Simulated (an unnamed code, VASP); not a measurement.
**One calculation of Ag, two programs**

The input INCAR:

```
SYSTEM = Ag
PREC     = Accurate       ! precision mode
ENCUT    = 500            ! plane-wave cutoff, eV
EDIFF    = 1E-6           ! SCF threshold, eV
ISMEAR   = 0              ! smearing method
SIGMA    = 0.15           ! smearing width, eV
LREAL    = .False.        ! projectors in reciprocal space
LASPH    = .True.         ! aspherical terms in the spheres
NELM     = 120            ! most SCF steps
ALGO     = Normal         ! electronic algorithm
ISIF     = 2              ! what is computed and relaxed
LWAVE    = .False.        ! write WAVECAR
LCHARG   = .False.        ! write CHGCAR
GGA      = PS             ! functional
NBANDS   = 30             ! bands
GGA_COMPAT= .False.
```

KPOINTS

```
Automatic mesh
0
Gamma
  20 14 12
  0 0 0
```

The input POSCAR:

```
Ag
1.0
   -2.8670626684      0.0000000000      0.0000000000
    0.0000000000      0.0000000000     -4.6907149289
    0.0000000000     -4.9658982101      0.0000000000
Ag
4
Direct
    0.5000000000      0.7180219322      0.1666666667
    0.0000000000      0.7819780678      0.6666666667
    0.0000000000      0.2180219322      0.3333333333
    0.5000000000      0.2819780678      0.8333333333
```

Input for the unnamed code:

```yaml
crystal:
  lattice:
    - [-2.8670626684, 0.0, 0.0]
    - [0.0, 0.0, -4.6907149289]
    - [0.0, -4.9658982101, 0.0]
  atoms:
    - { symbol: Ag, position: [0.5, 0.7180219322, 0.1666666667] }
    - { symbol: Ag, position: [0.0, 0.7819780678, 0.6666666667] }
    - { symbol: Ag, position: [0.0, 0.2180219322, 0.3333333333] }
    - { symbol: Ag, position: [0.5, 0.2819780678, 0.8333333333] }
basis:
  ecutwfc: 420
kpoints:
  mp_grid: { grid: [20, 14, 12] }
hamiltonian:
  xc: pbesol
scf:
  occupations: { method: gaussian, width: 0.15 }
output:
  forces: true
  stress: true
  eigenvalues: true
  write_density: true
  write_potential: true
  elf: true
  volumetric_format: npy
```

Change from the starting cell: mode 7 (91.3 1/cm) frozen in, largest displacement -0.150 Å.

Alike in both runs: task single point; functional PBEsol; k mesh 20 × 14 × 12; occupations gaussian, width 0.15 eV; no spin polarisation.

|  | VASP | unnamed code |
| --- | --- | --- |
| version | VASP 6.6.1 | unnamed code |
| potentials or method | VASP PAW PBE potentials, release 64 (Ag) | scalar-relativistic, plane waves, PAW |
| plane-wave cutoff (eV) | 500 | 420 |
| valence electrons in the cell | 44 | 76 |

```tsv
	VASP	unnamed code	unnamed code less VASP
gap on the k mesh at the Fermi level (eV)	none	none	-
pressure (GPa)	1.4	1.6	+0.21
traceless stress, the component that is largest in VASP (GPa)	1.98	2.00	+0.024
rms of the force components (eV/Å)	0.393	0.397	+0.0049
```

VASP's potentials were made for PBE, not for PBEsol. Atom by atom the forces differ by 0.005 eV/Å (rms over components). A gap of «none» marks a metal or a gap that the smearing closes. VASP's potentials hold 44 valence electrons a cell and the unnamed code's 76, so a difference there can come from the potentials and not from the codes.

Time and hardware:

|  | unnamed code | VASP |
| --- | --- | --- |
| wall time | 50 s | not given |
| run on | 2 threads | 1 core |
| processor | Arm Neoverse V1 | Intel Xeon 6975P-C (Granite Rapids) |
| launch command | `dft run input.yaml --threads 2 --pin off --max-ram 5120MiB --backend cpu --events-out ev --progress --plain --runs-dir out` | `mpirun -np 1 vasp_std > vasp.out` |

Each time is that of a single run on a shared host, so it is rough. A time includes anything else that the run computed. The unnamed code was a development build.
